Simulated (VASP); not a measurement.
# Ta2N (P-3m1) in VASP: a series of runs, part 2 of 2

VASP 6.6.1. The steps go on from the part before.

## 4. Single point, PBE

INCAR reads:

```
SYSTEM = Ta2N
ALGO = Normal
EDIFF = 1E-6
ENCUT = 520
GGA = PE
ISIF = 2
ISMEAR = 0
LASPH = .True.
LCHARG = .True.
LELF = .True.
LREAL = .False.
LVHAR = .True.
LWAVE = .False.
NBANDS = 20
NELM = 60
PREC = Accurate
SIGMA = 0.15
```

KPOINTS reads:

```
k-points
0
Gamma
  18 18 12
  0 0 0
```

POSCAR reads:

```
Ta2N
1.0
    3.1885417299      0.0000000000      0.0000000000
   -1.5942708649      2.7613581391      0.0000000000
    0.0000000000      0.0000000000      4.6179214865
Ta N
2 1
Direct
    0.6666666667      0.3333333333      0.7449050326
    0.3333333333      0.6666666667      0.2550949674
    0.0000000000      0.0000000000      0.0000000000
```

Potentials or basis: VASP PAW PBE potentials, release 64 (Ta_pv, N).

Command:

```console
$ cat potpaw_PBE.64/Ta_pv/POTCAR potpaw_PBE.64/N/POTCAR > POTCAR
$ mpirun -np 1 vasp_std > vasp.out
```

OUTCAR:

```text
SYSTEM = Ta2N
   EDIFF = 1E-6
   ENCUT = 520
   GGA = PE
   ISIF = 2
   ISMEAR = 0
   LASPH = .True.
   LREAL = .False.
   NELM = 60
   PREC = Accurate

 ion  position               nearest neighbor table
   1  0.667  0.333  0.745-   3 2.19   3 2.19   3 2.19   2 2.92   2 2.92   2 2.92   2 2.99   2 2.99
                             2 2.99
   2  0.333  0.667  0.255-   3 2.19   3 2.19   3 2.19   1 2.92   1 2.92   1 2.92   1 2.99   1 2.99
                             1 2.99
   3  0.000  0.000  0.000-   1 2.19   2 2.19   2 2.19   1 2.19   1 2.19   2 2.19

  LATTYP: Found a hexagonal cell.
 ALAT       =     3.1885417299
 C/A-ratio  =     1.4482863571

  Lattice vectors:

 A1 = (   3.1885417299,   0.0000000000,   0.0000000000)
 A2 = (  -1.5942708649,   2.7613581391,   0.0000000000)
 A3 = (   0.0000000000,   0.0000000000,   4.6179214865)

Analysis of symmetry for initial positions (statically):
=====================================================================
 Subroutine PRICEL returns:
 Original cell was already a primitive cell.

 Routine SETGRP: Setting up the symmetry group for a
 hexagonal supercell.

 Subroutine GETGRP returns: Found 12 space group operations
 (whereof 12 operations were pure point group operations)
 out of a pool of 24 trial point group operations.

The static configuration has the point symmetry D_3d.

Analysis of symmetry for dynamics (positions and initial velocities):
=====================================================================
 Subroutine PRICEL returns:
 Original cell was already a primitive cell.

 Routine SETGRP: Setting up the symmetry group for a
 hexagonal supercell.

 Subroutine GETGRP returns: Found 12 space group operations
 (whereof 12 operations were pure point group operations)
 out of a pool of 24 trial point group operations.

The dynamic configuration has the point symmetry D_3d.

 Subroutine INISYM returns: Found 12 space group operations
 (whereof 12 operations are pure point group operations),
 and found     1 'primitive' translations

----------------------------------------------------------------------------------------

                                     Primitive cell

  volume of cell :      40.6594

  direct lattice vectors                    reciprocal lattice vectors
     3.188541730  0.000000000  0.000000000     0.313622993  0.181070319  0.000000000
    -1.594270865  2.761358139  0.000000000     0.000000000  0.362140639  0.000000000
     0.000000000  0.000000000  4.617921487     0.000000000  0.000000000  0.216547640

  length of vectors
     3.188541730  3.188541730  4.617921487     0.362140639  0.362140639  0.216547640

  position of ions in fractional coordinates (direct lattice)
     0.666666667  0.333333333  0.744905033
     0.333333333  0.666666667  0.255094967
     0.000000000  0.000000000  0.000000000

  ion indices of the primitive-cell ions
   primitive index   ion index
                 1           1
                 2           2
                 3           3

----------------------------------------------------------------------------------------

 KPOINTS: k-points

Automatic generation of k-mesh.
 Grid dimensions read from file:
 generate k-points for:   18   18   12

 Generating k-lattice:

  Cartesian coordinates                     Fractional coordinates (reciprocal lattice)
     0.017423500  0.010059462  0.000000000     0.055555556  0.000000000  0.000000000
     0.000000000  0.020118924  0.000000000     0.000000000  0.055555556  0.000000000
     0.000000000  0.000000000  0.018045637     0.000000000  0.000000000  0.083333333

  Length of vectors
     0.020118924  0.020118924  0.018045637

  Shift w.r.t. Gamma in fractional coordinates (k-lattice)
     0.000000000  0.000000000  0.000000000

 Subroutine IBZKPT returns following result:
 ===========================================

 Found    394 irreducible k-points:

 Following reciprocal coordinates:
            Coordinates               Weight
  0.000000  0.000000  0.000000      1.000000
  0.055556  0.000000  0.000000      6.000000
  0.111111  0.000000  0.000000      6.000000
  0.166667 -0.000000  0.000000      6.000000
  0.222222  0.000000  0.000000      6.000000
  0.277778 -0.000000  0.000000      6.000000
[... 16 lines left out ...]
  0.333333  0.111111  0.000000     12.000000
  0.388889  0.111111  0.000000     12.000000
 [... further k-points ...]
   k-points           NKPTS =    394   k-points in BZ     NKDIM =    394   number of bands    NBANDS=     20
   number of dos      NEDOS =    301   number of ions     NIONS =      3
   total plane-waves  NPLWV =  20736
   dimension x,y,z NGX =    24 NGY =   24 NGZ =   36
   dimension x,y,z NGXF=    48 NGYF=   48 NGZF=   72
   ions per type =               2   1
   NGX,Y,Z   is equivalent  to a cutoff of  12.51, 12.51, 12.96 a.u.
   NGXF,Y,Z  is equivalent  to a cutoff of  25.03, 25.03, 25.92 a.u.
 SYSTEM =  Ta2N
   PREC   = accura    normal or accurate (medium, high low for compatibility)
   ISTART =      0    job   : 0-new  1-cont  2-samecut
   ICHARG =      2    charge: 1-file 2-atom 10-const
   ISPIN  =      1    spin polarized calculation?
   LNONCOLLINEAR =      F non collinear calculations
   LSORBIT =      F    spin-orbit coupling
   LASPH  =      T    aspherical Exc in radial PAW
   ENCUT  =  520.0 eV  38.22 Ry    6.18 a.u.   5.93  5.93  8.59*2*pi/ulx,y,z
   NELM   =     60;   NELMIN=  2; NELMDL= -5     # of ELM steps
   EDIFF  = 0.1E-05   stopping-criterion for ELM
   LREAL  =      F    real-space projection
   EDIFFG = 0.1E-04   stopping-criterion for IOM
   NSW    =      0    number of steps for IOM
   IBRION =     -1    ionic relax: 0-MD 1-quasi-New 2-CG
   NFREE  =      0    steps in history (QN), initial steepest desc. (CG)
   ISIF   =      2    stress and relaxation
   ISYM   =      2    0-nonsym 1-usesym 2-fastsym
   POTIM  = 0.5000    time-step for ionic-motion
   TEBEG  =    0.0;   TEEND  =   0.0 temperature during run
   PSTRESS=    0.0 pullay stress
   NELECT =      27.0000    total number of electrons
   NUPDOWN=      -1.0000    fix difference up-down
   EMIN   =  10.00;   EMAX   =-10.00  energy-range for DOS
   EFERMI =   0.00;   METHOD = LEGACY
   ISMEAR =     0;   SIGMA  =   0.15  broadening in eV -4-tet -1-fermi 0-gaus
   EFERMI_NEDOS =   21; number of points for ismear=-14 and -15
   IALGO  =     38    algorithm
   IMIX   =      4    mixing-type and parameters
     AMIX     =   0.40;   BMIX     =  1.00
     AMIX_MAG =   1.60;   BMIX_MAG =  1.00
  volume/ion in A,a.u.               =      13.55        91.46
  Fermi-wavevector in a.u.,A,eV,Ry     =   1.428266  2.699031 27.755102  2.039942
  Thomas-Fermi vector in A             =   2.548346
   LORBIT       =      0    0 simple, 1 ext, 2 COOP (PROOUT), +10 PAW based schemes
   GGA     = PE    functional components
   LHFCALC =     F    Hartree Fock is set to
   AEXX    =    0.0000 exact exchange contribution
   IVDW    =     0    specifies the selected vdW correction
   LEPSILON=     F    determine dielectric tensor
   LRPA    =     F    only Hartree local field effects (RPA)
 non-spin polarized calculation
 Gauss-broadening in eV      SIGMA  =   0.15
  energy-cutoff  :      520.00
  volume of cell :       40.66
 maximum number of plane-waves:      1110
   NGX = 11   NGY = 11   NGZ = 17

 number of electron      27.0000002 magnetization

 Free energy of the ion-electron system (eV)
  ---------------------------------------------------
  ext. energy  EPLUGINS =         0.00000000
  ---------------------------------------------------
  free energy    TOTEN  =       -34.26194807 eV

  energy without entropy =      -34.25029107  energy(sigma->0) =      -34.25611957

 E-fermi :   7.4511     XC(G=0): -12.8678

 val. band max:        7.4499800299   @ k =   0.2222   0.0000   0.0833
 cond. band min:       7.4667965360   @ k =  -0.1667   0.5000   0.2500
 fundamental gap:      0.0168165061
 Fermi energy:         7.4511465494

 k-point     1 :       0.0000    0.0000    0.0000
  band No.  band energies     occupation
      1     -28.1761      2.00000
      2     -27.5257      2.00000
      3     -27.5257      2.00000
      4     -27.3376      2.00000
      5     -27.3376      2.00000
      6     -27.0765      2.00000
[... 12 lines left out ...]
     19       8.6591      0.00000
[... 513 lines left out ...]
      4     -27.7086      2.00000
      5     -27.4055      2.00000
      6     -27.3790      2.00000
[... 12 lines left out ...]
     19      11.8884      0.00000
     20      12.5036      0.00000

 [... further k-points ...]

------------------------ aborting loop because EDIFF is reached ----------------------------------------

  FORCE on cell =-STRESS in cart. coord.  units (eV):
  Direction    XX          YY          ZZ          XY          YZ          ZX
  --------------------------------------------------------------------------------------
  -------------------------------------------------------------------------------------
  Total       -1.2673978     -1.2673978      3.5779823     -0.0000000      0.0000000      0.0000000
  in kB      -49.9415660    -49.9415660    140.9896999     -0.0000000      0.0000000      0.0000000
  external PRESSURE =      13.7021893 kB  Pullay stress =       0.0000000 kB

 VOLUME and BASIS-vectors are now :
 -----------------------------------------------------------------------------
  energy-cutoff  :      520.00
  volume of cell :       40.66
      direct lattice vectors                 reciprocal lattice vectors
     3.188541730  0.000000000  0.000000000     0.313622993  0.181070319  0.000000000
    -1.594270865  2.761358139  0.000000000     0.000000000  0.362140639  0.000000000
     0.000000000  0.000000000  4.617921487     0.000000000  0.000000000  0.216547640

 POSITION                                       TOTAL-FORCE (eV/Angst)
 -----------------------------------------------------------------------------------
      1.59427      0.92045      3.43991         0.000000     -0.000000      0.606918
     -0.00000      1.84091      1.17801        -0.000000      0.000000     -0.606918
      0.00000      0.00000      0.00000        -0.000000     -0.000000      0.000000
 -----------------------------------------------------------------------------------
    total drift:                                0.000000     -0.000000      0.000000

  FREE ENERGIE OF THE ION-ELECTRON SYSTEM (eV)
  ---------------------------------------------------
  free  energy   TOTEN  =       -34.2619480676 eV

  energy  without entropy=      -34.2502910687  energy(sigma->0) =      -34.25611957
```

stdout:

```text
POSCAR found type information on POSCAR TaN
 POSCAR found :  2 types and       3 ions
 scaLAPACK will be used
 LDA part: xc-table for (Slater+PW92), standard interpolation
 POSCAR, INCAR and KPOINTS ok, starting setup
 FFT: planning ... GRIDC
 FFT: planning ... GRID_SOFT
 FFT: planning ... GRID
 WAVECAR not read
 entering main loop
```

Run time: 92 s. Hardware: 1 thread of Intel Xeon 6975P-C (Granite Rapids), shared host; peak memory 0.38 GiB.

Results:

| Quantity | Value |
| --- | --- |
| Free energy | -34.2619 eV |
| Pressure | 1.4 GPa |
| Largest force | 0.607 eV/Å |
| Band gap on the k mesh | zero (an odd number of electrons rules out a gap without spin polarisation) |

Forces in eV/Å, atoms in the order of the input:
```
Ta   0.000  0.000  0.607
Ta   0.000  0.000 -0.607
N    0.000  0.000  0.000
```

Levels at points of the mesh, in eV from the Fermi level:
| k point | band 12 | band 13 | band 14 | band 15 | band 16 | band 17 |
| --- | --- | --- | --- | --- | --- | --- |
| (0.00, 0.00, 0.00) | -0.19 | -0.19 | -0.12 | -0.12 | 0.10 | 0.35 |
| (0.50, 0.00, 0.00) | -2.72 | -1.41 | 1.34 | 2.68 | 3.53 | 3.85 |
| (0.00, 0.00, 0.50) | -2.17 | -1.41 | -1.41 | 1.77 | 2.17 | 2.51 |
| (0.50, 0.00, 0.50) | -2.17 | -2.08 | 0.16 | 0.49 | 2.76 | 3.08 |

Caveat: the stress differs along the axes, from -5 to 14 GPa; spin-orbit coupling is left out, which moves the levels of the heavy elements.

## 5. Single point, PBE

INCAR reads:

```
SYSTEM = Ta2N
PREC = Accurate
ENCUT = 520
EDIFF = 1E-7
ISMEAR = 0
SIGMA = 0.15
LREAL = .False.
LASPH = .True.
NELM = 80
ALGO = Normal
ISIF = 2
LWAVE = .False.
LCHARG = .False.
GGA = PE
NBANDS = 20
```

KPOINTS reads:

```
Automatic mesh
0
Gamma
  18 18 12
  0 0 0
```

POSCAR reads:

```
Ta2N
1.0
    3.0041652571      0.0000000000      0.0000000000
   -1.5020826285      2.6016834298      0.0000000000
    0.0000000000      0.0000000000      5.2021529478
Ta N
2 1
Direct
    0.6666666667      0.3333333333      0.7449050326
    0.3333333333      0.6666666667      0.2550949674
    0.0000000000      0.0000000000      0.0000000000
```

Command:

```console
$ cat potpaw_PBE.64/Ta_pv/POTCAR potpaw_PBE.64/N/POTCAR > POTCAR
$ mpirun -np 1 vasp_std > vasp.out
```

Wall time 98 s (1 thread of Intel Xeon 6975P-C (Granite Rapids), shared host); peak memory 0.39 GiB.

Results (log left out):

```yaml
Free_energy: -34.2460 eV
Pressure: 1.3 GPa
Largest_force: 0.635 eV/Å
Band_gap_on_the_k_mesh: zero (an odd number of electrons rules out a gap without spin polarisation)
```

Forces in eV/Å, atoms in the order of the input:
```
Ta   0.000  0.000 -0.635
Ta   0.000  0.000  0.635
N    0.000  0.000  0.000
```

Stress tensor (GPa, compression positive):
```
  7.25   0.00   0.00
  0.00   7.25   0.00
  0.00   0.00 -10.59
```

Levels at points of the mesh, in eV from the Fermi level:
```
           k point  band 10  band 11  band 12  band 13  band 14  band 15  band 16  band 17  band 18  band 19
(0.00, 0.00, 0.00)    -5.42    -5.14    -1.40    -0.14    -0.14     0.13     1.14     1.14     1.26     1.26
(0.50, 0.00, 0.00)    -5.90    -4.51    -2.29    -1.07     0.59     2.79     3.80     4.09     4.33     4.90
(0.00, 0.00, 0.50)    -5.53    -3.51    -2.91    -0.64    -0.64     1.24     2.25     2.25     2.45     2.45
(0.50, 0.00, 0.50)    -5.70    -3.55    -1.93    -1.86    -0.66     1.18     4.19     4.29     4.41     4.74
```

Caveat: the stress differs along the axes, from -11 to 7 GPa; spin-orbit coupling is left out, which moves the levels of the heavy elements.

## 6. The runs side by side

| cell | gap on the mesh (eV) | pressure (GPa) | largest force (eV/Å) |
| --- | --- | --- | --- |
| a = 3.274, b = 3.274, c = 4.381 Å, angles 90.0, 90.0, 120.0°, 3 atoms | none | 3.3 | 1.22 |
| a = 2.918, b = 2.918, c = 5.513 Å, angles 90.0, 90.0, 120.0°, 3 atoms | none | 4.1 | 0.90 |
| a = 3.189, b = 3.189, c = 4.618 Å, angles 90.0, 90.0, 120.0°, 3 atoms | none | 1.4 | 0.61 |
| a = 3.004, b = 3.004, c = 5.202 Å, angles 90.0, 90.0, 120.0°, 3 atoms | none | 1.3 | 0.63 |

Alike in all rows: task single point; level PBE; potentials or basis VASP PAW PBE potentials, release 64 (Ta_pv, N); no spin polarisation; k mesh 18 × 18 × 12; cutoff (eV) 520; smearing gaussian 0.15 eV.

Caveats: spin-orbit coupling is left out, which moves the levels of the heavy elements; the stress differs along the axes, from -11 to 31 GPa (at least some runs); forces of over 1 eV/Å act on the atoms, so gaps and moduli don't describe the material at rest (at least some runs); the stress differs along the axes, from -19 to 16 GPa (at least some runs); the stress differs along the axes, from -5 to 14 GPa (at least some runs); the stress differs along the axes, from -11 to 7 GPa (at least some runs).

Total energies depend on the potentials used, so only differences within one code and one set of settings carry meaning.
